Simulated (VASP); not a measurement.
A run of VASP 6.6.1 is set up as follows.

File INCAR:

```
SYSTEM = Sn2HO2
  PREC = Accurate
  ENCUT = 520
  EDIFF = 1E-6
  ISMEAR = 0
  SIGMA = 0.05
  LREAL = .FALSE.
  LASPH = .TRUE.
  NELM = 150
  ALGO = Normal
  ISIF = 2
  LWAVE = .FALSE.
  LCHARG = .FALSE.
  ISPIN = 2
  MAGMOM = 0 0 0 0 1
  LORBIT = 11
  LDIPOL = .TRUE.
  IDIPOL = 3
  DIPOL = 0.5 0.5 0.316
  GGA = PE
  IVDW = 12
  NBANDS = 32
```

File KPOINTS:

```
Automatic mesh
0
G
  7 7 1
  0 0 0
```

File POSCAR:

```
Sn2HO2
1.0
    3.8201526300      0.0002954461      0.0000000000
   -0.0003145178      3.8201526285      0.0000000000
    0.0000000000      0.0000000000     17.8630377374
Sn O H
2 2 1
Direct
    0.9999452828      0.9999452828      0.2239260790
    0.4999452828      0.4999452828      0.3562125228
    0.9999460977      0.4999460977      0.2900693009
    0.4999460977      0.9999460977      0.2900693009
    0.7499452828      0.8749452828      0.4178357367
```

Potentials or basis: VASP PAW PBE potentials, release 64 (Sn_d, O, H).

Run with:

```bash
$ cat potpaw_PBE.64/Sn_d/POTCAR potpaw_PBE.64/O/POTCAR potpaw_PBE.64/H/POTCAR > POTCAR
$ mpirun -np 1 vasp_std > vasp.out
```

(1) Predict the largest force.

(2) Predict the dispersion energy per atom.

Results:

(1) 0.914 eV/Å.

(2) -0.124 eV.

Run time: the PBE+D3(BJ) single point behind this (5 atoms in its input) took 16 min of wall time on one MPI rank of Intel Xeon 8481C. The host was shared with other jobs, which can slow a run.
